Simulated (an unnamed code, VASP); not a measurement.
## As in VASP and in the unnamed code

File INCAR:

```
SYSTEM = As
PREC = Accurate
ENCUT = 510
EDIFF = 1E-7
ISMEAR = 0
SIGMA = 0.1
LREAL = .FALSE.
LASPH = .TRUE.
NELM = 120
ALGO = Normal
ISIF = 3
LWAVE = .FALSE.
LCHARG = .FALSE.
GGA = PE
IBRION = 2
NSW = 90
EDIFFG = -0.04
GGA_COMPAT = .FALSE.
NELMIN = 4
```

Contents of KPOINTS:

```
regular mesh
0
G
  6 6 6
  0 0 0
```

The input POSCAR:

```
As
1.0
    1.7690856180      1.0213820577      4.2361883263
   -1.7690856180      1.0213820577      4.2361883263
    0.0000000000     -2.0427641155      4.2361883263
As
2
Direct
    0.0577000000      0.0577000000      0.0577000000
    0.9423000000      0.9423000000      0.9423000000
```

Input for the unnamed code:

```yaml
crystal:
  lattice:
    - [1.769085618, 1.0213820577, 4.2361883263]
    - [-1.769085618, 1.0213820577, 4.2361883263]
    - [0.0, -2.0427641155, 4.2361883263]
  atoms:
    - { symbol: As, position: [0.0577, 0.0577, 0.0577] }
    - { symbol: As, position: [0.9423, 0.9423, 0.9423] }
basis:
  ecutwfc: 420
kpoints:
  mp_grid: { grid: [6, 6, 6] }
hamiltonian:
  xc: pbe
scf:
  occupations: { method: gaussian, width: 0.1 }
  lower_state_search: "off"
output:
  forces: true
  stress: true
  eigenvalues: true
relax:
  adjacent_minimum: "off"
  f_tol: 0.04
  max_steps: 70
  cell: { stress_tol: 0.4 }
```

Alike in both runs: task relaxation of cell and atoms; functional PBE; k mesh 6 × 6 × 6; occupations gaussian, width 0.1 eV; no spin polarisation.

|  | VASP | unnamed code |
| --- | --- | --- |
| version | VASP 6.6.1 | unnamed code |
| potentials or method | VASP PAW PBE potentials, release 64 (As_d) | scalar-relativistic, plane waves, PAW |
| plane-wave cutoff (eV) | 510 | 420 |
| valence electrons in the cell | 30 | 30 |

```tsv
	VASP	unnamed code	unnamed code less VASP
relaxed volume (Å³/atom)	27.08	32.68	+5.598
relaxed length of the cell vector where the two differ most in proportion (Å)	5.116	6.135	+1.0190
```

Noted on VASP's run: the volume moved by over 15 %.
